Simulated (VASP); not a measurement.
## Cu: single point with PBE+U

Crystal: Cu.

```xyz
2
Lattice="1.2185 -3.9764 0.0000 1.2185 3.9764 0.0000 0.0000 0.0000 2.4755" Properties=species:S:1:pos:R:3 pbc="T T T"
Cu    1.2185   -2.9118    1.8566
Cu    1.2185    2.9118    0.6189
```

| Property | Result |
| --- | --- |
| Program | VASP 6.6.1 |
| Task | single point |
| Functional | PBE |
| Potentials or basis | VASP PAW PBE potentials, release 64 (Cu) |
| Cutoff | 520 eV |
| k mesh | 11 × 11 × 11 |
| Occupations | fermi-dirac, width 0.05 eV |
| Spin | no spin polarisation |
| Hubbard terms | Cu d U = 6.0 eV |
| Dipole correction | no |
| k mesh for the DOS | 17 × 17 × 17 |
| Occupations for the DOS | tetrahedron |
| Further INCAR settings | ALGO = Normal; EDIFF = 1e-06 |

The valence electrons inside the program's atomic spheres are Cu 10.16.

Levels at points of the mesh, in eV from the Fermi level:
```
           k point  band 7  band 8  band 9  band 10  band 11  band 12  band 13  band 14  band 15
(0.00, 0.00, 0.00)   -3.52   -3.21   -3.07    -2.92    -2.57     0.54     4.88    15.42    18.71
```

Eigenvalues of the final occupation matrices:
| site | spin | trace | eigenvalues |
| --- | --- | --- | --- |
| site 1 d | 1 | 4.71 | 0.93 0.94 0.94 0.95 0.95 |
| site 1 d | 2 | 4.71 | 0.93 0.94 0.94 0.95 0.95 |
| site 2 d | 1 | 4.71 | 0.93 0.94 0.94 0.95 0.95 |
| site 2 d | 2 | 4.71 | 0.93 0.94 0.94 0.95 0.95 |

Wall time 70 s on 1 thread of Intel(R) Xeon(R) 6975P-C (Granite Rapids), on a shared host, peak memory 0.34 GiB.

Caveat: U without spin polarisation on a metal has little footing; the U is typed as a test and isn't derived for this compound.
